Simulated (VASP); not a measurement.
# BiB26N27 (a cell with a defect) in VASP: relaxation of the atoms with PBE

Aim: the relaxation of the atoms of BiB26N27 (a cell with a defect) with PBE.

Everything below comes from runs of VASP 6.6.1. Logs are shortened: lines on timing, memory, paths and dates and some standing lists are left out, and cuts for length are marked.

## Step 1: The cell of the first run

The cell holds a defect, 54 atoms: a = 7.692 Å, b = 7.692 Å, c = 7.692 Å, α = 60.00°, β = 60.00°, γ = 60.00°.

## Step 2: Relaxation of the atoms, PBE

Contents of INCAR:

```
SYSTEM = BiB26N27
PREC = Accurate
ENCUT = 520
EDIFF = 1E-6
ISMEAR = -1
SIGMA = 0.01
LREAL = Auto
LASPH = .True.
NELM = 100
ALGO = Normal
ISIF = 2
LWAVE = .False.
LCHARG = .False.
GGA = PE
IBRION = 2
NSW = 60
EDIFFG = -0.03
LUSENCCL = .False.
```

Contents of KPOINTS:

```
regular mesh
0
Gamma
  3 3 3
  0 0 0
```

Contents of POSCAR:

```
BiB26N27
1.0
    0.0000000000      5.4390030000      5.4390030000
    5.4390030000      0.0000000000      5.4390030000
    5.4390030000      5.4390030000      0.0000000000
Bi B N
1 26 27
Direct
    0.0000000000      0.0000000000      0.0000000000
    0.0000000000      0.0000000000      0.3333333333
    0.0000000000      0.0000000000      0.6666666667
    0.0000000000      0.3333333333      0.0000000000
    0.0000000000      0.3333333333      0.3333333333
    0.0000000000      0.3333333333      0.6666666667
    0.0000000000      0.6666666667      0.0000000000
    0.0000000000      0.6666666667      0.3333333333
    0.0000000000      0.6666666667      0.6666666667
    0.3333333333      0.0000000000      0.0000000000
    0.3333333333      0.0000000000      0.3333333333
    0.3333333333      0.0000000000      0.6666666667
    0.3333333333      0.3333333333      0.0000000000
    0.3333333333      0.3333333333      0.3333333333
    0.3333333333      0.3333333333      0.6666666667
    0.3333333333      0.6666666667      0.0000000000
    0.3333333333      0.6666666667      0.3333333333
    0.3333333333      0.6666666667      0.6666666667
    0.6666666667      0.0000000000      0.0000000000
    0.6666666667      0.0000000000      0.3333333333
    0.6666666667      0.0000000000      0.6666666667
    0.6666666667      0.3333333333      0.0000000000
    0.6666666667      0.3333333333      0.3333333333
    0.6666666667      0.3333333333      0.6666666667
    0.6666666667      0.6666666667      0.0000000000
    0.6666666667      0.6666666667      0.3333333333
    0.6666666667      0.6666666667      0.6666666667
    0.0833333333      0.0833333333      0.0833333333
    0.0833333333      0.0833333333      0.4166666667
    0.0833333333      0.0833333333      0.7500000000
    0.0833333333      0.4166666667      0.0833333333
    0.0833333333      0.4166666667      0.4166666667
    0.0833333333      0.4166666667      0.7500000000
    0.0833333333      0.7500000000      0.0833333333
    0.0833333333      0.7500000000      0.4166666667
    0.0833333333      0.7500000000      0.7500000000
    0.4166666667      0.0833333333      0.0833333333
    0.4166666667      0.0833333333      0.4166666667
    0.4166666667      0.0833333333      0.7500000000
    0.4166666667      0.4166666667      0.0833333333
    0.4166666667      0.4166666667      0.4166666667
    0.4166666667      0.4166666667      0.7500000000
    0.4166666667      0.7500000000      0.0833333333
    0.4166666667      0.7500000000      0.4166666667
    0.4166666667      0.7500000000      0.7500000000
    0.7500000000      0.0833333333      0.0833333333
    0.7500000000      0.0833333333      0.4166666667
    0.7500000000      0.0833333333      0.7500000000
    0.7500000000      0.4166666667      0.0833333333
    0.7500000000      0.4166666667      0.4166666667
    0.7500000000      0.4166666667      0.7500000000
    0.7500000000      0.7500000000      0.0833333333
    0.7500000000      0.7500000000      0.4166666667
    0.7500000000      0.7500000000      0.7500000000
```

Potentials or basis: VASP PAW PBE potentials, release 64 (Bi_d, B, N).

The run is started by

```
$ cat potpaw_PBE.64/Bi_d/POTCAR potpaw_PBE.64/B/POTCAR potpaw_PBE.64/N/POTCAR > POTCAR
$ mpirun -np 1 vasp_std > vasp.out
```

OUTCAR:

```text
SYSTEM = BiB26N27
   PREC = Accurate
   ENCUT = 520
   EDIFF = 1E-6
   ISMEAR = -1
   LREAL = Auto
   LASPH = .True.
   NELM = 100
   ISIF = 2
   GGA = PE
   IBRION = 2
   NSW = 60
   EDIFFG = -0.03

 ion  position               nearest neighbor table
   1  0.000  0.000  0.000-  28 1.57  30 1.57  34 1.57  46 1.57   7 2.56   8 2.56  10 2.56  12 2.56
                            16 2.56  19 2.56  20 2.56  22 2.56   2 2.56   3 2.56   4 2.56   6 2.56
   2  0.000  0.000  0.333-  28 1.57  29 1.57  35 1.57  47 1.57   1 2.56
   3  0.000  0.000  0.667-  30 1.57  29 1.57  36 1.57  48 1.57   1 2.56
   4  0.000  0.333  0.000-  28 1.57  31 1.57  33 1.57  49 1.57   1 2.56
   5  0.000  0.333  0.333-  29 1.57  31 1.57  50 1.57  32 1.57
   6  0.000  0.333  0.667-  30 1.57  32 1.57  33 1.57  51 1.57   1 2.56
   7  0.000  0.667  0.000-  34 1.57  31 1.57  36 1.57  52 1.57   1 2.56
   8  0.000  0.667  0.333-  32 1.57  34 1.57  35 1.57  53 1.57   1 2.56
   9  0.000  0.667  0.667-  36 1.57  35 1.57  33 1.57  54 1.57
  10  0.333  0.000  0.000-  28 1.57  37 1.57  39 1.57  43 1.57   1 2.56
  11  0.333  0.000  0.333-  29 1.57  37 1.57  44 1.57  38 1.57
  12  0.333  0.000  0.667-  30 1.57  38 1.57  39 1.57  45 1.57   1 2.56
  13  0.333  0.333  0.000-  31 1.57  37 1.57  42 1.57  40 1.57
  14  0.333  0.333  0.333-  32 1.57  38 1.57  40 1.57  41 1.57
  15  0.333  0.333  0.667-  33 1.57  39 1.57  41 1.57  42 1.57
  16  0.333  0.667  0.000-  34 1.57  40 1.57  43 1.57  45 1.57   1 2.56
  17  0.333  0.667  0.333-  35 1.57  41 1.57  43 1.57  44 1.57
  18  0.333  0.667  0.667-  36 1.57  42 1.57  44 1.57  45 1.57
[... 34 lines left out ...]
  53  0.750  0.750  0.417-   8 1.57  20 1.57  26 1.57  27 1.57
  54  0.750  0.750  0.750-  27 1.57  21 1.57  25 1.57   9 1.57

  LATTYP: Found a face centered cubic cell.
 ALAT       =    10.8780060000

  Lattice vectors:

 A1 = (   0.0000000000,   5.4390030000,   5.4390030000)
 A2 = (   5.4390030000,   0.0000000000,   5.4390030000)
 A3 = (   5.4390030000,   5.4390030000,   0.0000000000)

Analysis of symmetry for initial positions (statically):
=====================================================================
 Subroutine PRICEL returns:
 Original cell was already a primitive cell.

 Routine SETGRP: Setting up the symmetry group for a
 face centered cubic supercell.

 Subroutine GETGRP returns: Found 24 space group operations
 (whereof 24 operations were pure point group operations)
 out of a pool of 48 trial point group operations.

The static configuration has the point symmetry T_d .

Analysis of symmetry for dynamics (positions and initial velocities):
=====================================================================
[... 217 lines left out ...]
   LORBIT       =      0    0 simple, 1 ext, 2 COOP (PROOUT), +10 PAW based schemes
   GGA     = PE    functional components
   LHFCALC =     F    Hartree Fock is set to
   AEXX    =    0.0000 exact exchange contribution
   IVDW    =     0    specifies the selected vdW correction
   LEPSILON=     F    determine dielectric tensor
   LRPA    =     F    only Hartree local field effects (RPA)
 conjugate gradient relaxation of ions
 non-spin polarized calculation
  energy-cutoff  :      520.00
  volume of cell :      321.80
 maximum number of plane-waves:      8682
 NGX is ok and might be reduce to    60

--------------------------------------- Ionic step        1  -------------------------------------------

 number of electron     227.9999974 magnetization

 Free energy of the ion-electron system (eV)
  ---------------------------------------------------
  ext. energy  EPLUGINS =         0.00000000
  ---------------------------------------------------
  free energy    TOTEN  =      -426.19416775 eV

  energy without entropy =     -426.19416775  energy(sigma->0) =     -426.19416775

------------------------ aborting loop because EDIFF is reached ----------------------------------------

  FORCE on cell =-STRESS in cart. coord.  units (eV):
  Direction    XX          YY          ZZ          XY          YZ          ZX
  --------------------------------------------------------------------------------------
  -------------------------------------------------------------------------------------
  Total       87.8813511     87.8813511     87.8813511      0.0000000      0.0000000     -0.0000000
  in kB      437.5416667    437.5416667    437.5416667      0.0000000      0.0000000     -0.0000000
  external PRESSURE =     437.5416667 kB  Pullay stress =       0.0000000 kB
[... 245 lines left out ...]
  FREE ENERGIE OF THE ION-ELECTRON SYSTEM (eV)
  ---------------------------------------------------
  free  energy   TOTEN  =      -418.9400024447 eV

  energy  without entropy=     -418.9400024447  energy(sigma->0) =     -418.94000244

[... ionic steps 4 to 10 ...]

--------------------------------------- Ionic step       11  -------------------------------------------

 number of electron     227.9999981 magnetization

------------------------ aborting loop because EDIFF is reached ----------------------------------------
[... 171 lines left out ...]
--------------------------------------- Ionic step       13  -------------------------------------------

 number of electron     227.9999981 magnetization

 Free energy of the ion-electron system (eV)
  ---------------------------------------------------
  ext. energy  EPLUGINS =         0.00000000
  ---------------------------------------------------
  free energy    TOTEN  =      -448.55921054 eV

  energy without entropy =     -448.55921054  energy(sigma->0) =     -448.55921054

 E-fermi :  12.2647     XC(G=0): -12.9876

 val. band max:       12.0465613366   @ k =  -0.3333   0.3333   0.0000
 cond. band min:      12.4742484698   @ k =   0.3333   0.3333   0.0000
 fundamental gap:      0.4276871332
 Fermi energy:        12.2646780772

 k-point     1 :       0.0000    0.0000    0.0000
  band No.  band energies     occupation
      1     -13.4087      2.00000
      2     -13.4087      2.00000
      3     -13.4087      2.00000
      4     -12.9577      2.00000
      5     -12.9577      2.00000
      6     -12.3854      2.00000
[... 505 lines left out ...]
    125      16.2106      0.00000
    126      16.3169      0.00000
 [bands above 126 left out]

------------------------ aborting loop because EDIFF is reached ----------------------------------------

  FORCE on cell =-STRESS in cart. coord.  units (eV):
  Direction    XX          YY          ZZ          XY          YZ          ZX
  --------------------------------------------------------------------------------------
  -------------------------------------------------------------------------------------
  Total       54.3709815     54.3709815     54.3709815      0.0000000     -0.0000000      0.0000000
  in kB      270.7010028    270.7010028    270.7010028      0.0000000     -0.0000000      0.0000000
  external PRESSURE =     270.7010028 kB  Pullay stress =       0.0000000 kB
[... 69 lines left out ...]
  FREE ENERGIE OF THE ION-ELECTRON SYSTEM (eV)
  ---------------------------------------------------
  free  energy   TOTEN  =      -448.5592105438 eV

  energy  without entropy=     -448.5592105437  energy(sigma->0) =     -448.55921054

 reached required accuracy - stopping structural energy minimisation
```

Wall time 10 min (1 × NVIDIA H100 80GB with 1 thread of AMD EPYC 7R13 (Zen 3), shared host); peak memory 1.5 GiB.

What came out:

```yaml
Free_energy: -448.5592 eV
Pressure_after_relaxing: 27.1 GPa
Largest_force_after_relaxing: 0.025 eV/Å
Band_gap_on_the_k_mesh: 0.43 eV
```

Forces on the atoms (eV/Å):
```
Bi   0.000  0.000  0.000
B   -0.003 -0.003  0.001
B    0.003  0.003  0.001
B   -0.003  0.001 -0.003
B   -0.004  0.004  0.004
B   -0.001  0.003 -0.003
B    0.003  0.001  0.003
B   -0.001 -0.003  0.003
B   -0.002  0.002  0.002
B    0.001 -0.003 -0.003
B    0.004 -0.004  0.004
B    0.003 -0.001 -0.003
B    0.004  0.004 -0.004
B   -0.004 -0.004 -0.004
B    0.000  0.000  0.018
B    0.003 -0.003 -0.001
B    0.000  0.018  0.000
B   -0.018  0.000  0.000
B    0.001  0.003  0.003
B   -0.003 -0.001  0.003
B    0.002 -0.002  0.002
B   -0.003  0.003 -0.001
B    0.018  0.000  0.000
B    0.000 -0.018  0.000
B    0.002  0.002 -0.002
B    0.000  0.000 -0.018
B   -0.002 -0.002 -0.002
N    0.001  0.001  0.001
N    0.000  0.000  0.006
N   -0.001 -0.001  0.001
N    0.000  0.006  0.000
N   -0.006  0.000  0.000
N   -0.009  0.009 -0.007
N   -0.001  0.001 -0.001
N   -0.009 -0.007  0.009
N    0.007  0.009  0.009
N    0.006  0.000  0.000
N    0.000 -0.006  0.000
N    0.009 -0.009 -0.007
N    0.000  0.000 -0.006
N   -0.015 -0.015 -0.015
N    0.015  0.015 -0.015
N    0.009 -0.007 -0.009
N    0.015 -0.015  0.015
N    0.007 -0.009 -0.009
N    0.001 -0.001 -0.001
N   -0.007 -0.009  0.009
N    0.009  0.007  0.009
N   -0.007  0.009 -0.009
N   -0.015  0.015  0.015
N   -0.009  0.007 -0.009
N    0.009  0.009  0.007
N   -0.009 -0.009  0.007
N    0.000  0.000  0.000
```

Final structure:
```
Bi B N
1.0
     0.00000    5.43900    5.43900
     5.43900    0.00000    5.43900
     5.43900    5.43900    0.00000
Bi B N
1 26 27
Direct
  0.00000 0.00000 0.00000
  0.00288 0.00288 0.33872
  0.00288 0.00288 0.65551
  0.00288 0.33872 0.00288
  0.99986 0.33338 0.33338
  0.00288 0.33872 0.65551
  0.00288 0.65551 0.00288
  0.00288 0.65551 0.33872
  0.00031 0.66656 0.66656
  0.33872 0.00288 0.00288
  0.33338 0.99986 0.33338
  0.33872 0.00288 0.65551
  0.33338 0.33338 0.99986
  0.33338 0.33338 0.33338
  0.33354 0.33354 0.66646
  0.33872 0.65551 0.00288
  0.33354 0.66646 0.33354
  0.33354 0.66646 0.66646
  0.65551 0.00288 0.00288
  0.65551 0.00288 0.33872
  0.66656 0.00031 0.66656
  0.65551 0.33872 0.00288
  0.66646 0.33354 0.33354
  0.66646 0.33354 0.66646
  0.66656 0.66656 0.00031
  0.66646 0.66646 0.33354
  0.66656 0.66656 0.66656
  0.10620 0.10620 0.10620
  0.08234 0.08234 0.41766
  0.10620 0.10620 0.68140
  0.08234 0.41766 0.08234
  0.08234 0.41766 0.41766
  0.08416 0.41586 0.74999
  0.10620 0.68140 0.10620
  0.08416 0.74999 0.41586
  0.08416 0.74999 0.74999
  0.41766 0.08234 0.08234
  0.41766 0.08234 0.41766
  0.41586 0.08416 0.74999
  0.41766 0.41766 0.08234
  0.41670 0.41670 0.41670
  0.41670 0.41670 0.74990
  0.41586 0.74999 0.08416
  0.41670 0.74990 0.41670
  0.41586 0.74999 0.74999
  0.68140 0.10620 0.10620
  0.74999 0.08416 0.41586
  0.74999 0.08416 0.74999
  0.74999 0.41586 0.08416
  0.74990 0.41670 0.41670
  0.74999 0.41586 0.74999
  0.74999 0.74999 0.08416
  0.74999 0.74999 0.41586
  0.75000 0.75000 0.75000
```

Caveat: spin-orbit coupling is left out, which moves the levels of the heavy elements.
